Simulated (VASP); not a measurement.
Write the native input for VASP 6.6.1 that does the following.

| Property | Result |
| --- | --- |
| Task | single point |
| Functional | LDA |
| Potentials or basis | VASP PAW LDA potentials, release 64 (Ga_d, N) |
| Cutoff | 520 eV |
| k mesh | 12 × 12 × 1 |
| Occupations | gaussian, width 0.02 eV |
| Spin | no spin polarisation |
| Dipole correction | yes |
| Further INCAR settings | ALGO = Normal; EDIFF = 1e-06; NBANDS = 16; NELMDL = -8 |

The structure of GaN lies in POSCAR:

```
GaN
1.0
    3.1000000000      0.0000000000      0.0000000000
   -1.5500000000      2.6846787517      0.0000000000
    0.0000000000      0.0000000000     28.0000000000
Ga N
1 1
Direct
    0.3333333333      0.6666666667      0.5025535714
    0.6666666667      0.3333333333      0.4974464286
```

One way to write it, as run:

INCAR

```
ALGO = Normal
DIPOL = 0.5 0.5 0.500
EDIFF = 1E-6
ENCUT = 520
GGA_COMPAT = False
IDIPOL = 3
ISIF = 2
ISMEAR = 0
LASPH = True
LCHARG = True
LDIPOL = True
LELF = True
LREAL = False
LVACPOTAV = True
LVHAR = True
LWAVE = False
NBANDS = 16
NELM = 120
NELMDL = -8
PREC = Accurate
SIGMA = 0.02
```

KPOINTS

```
k-points
0
Gamma
  12 12 1
```

Potentials or basis: VASP PAW LDA potentials, release 64 (Ga_d, N).

Launch:

```bash
$ cat potpaw_LDA.64/Ga_d/POTCAR potpaw_LDA.64/N/POTCAR > POTCAR
$ mpirun -np 1 vasp_std > vasp.out
```

It gave:

The largest force is 0.527 eV/Å and the band gap on the k mesh is 2.63 eV (least direct gap 2.65 eV).

It took 110 s on 1 thread of Intel Xeon 8481C, with other jobs on the host, peak memory 0.29 GiB.
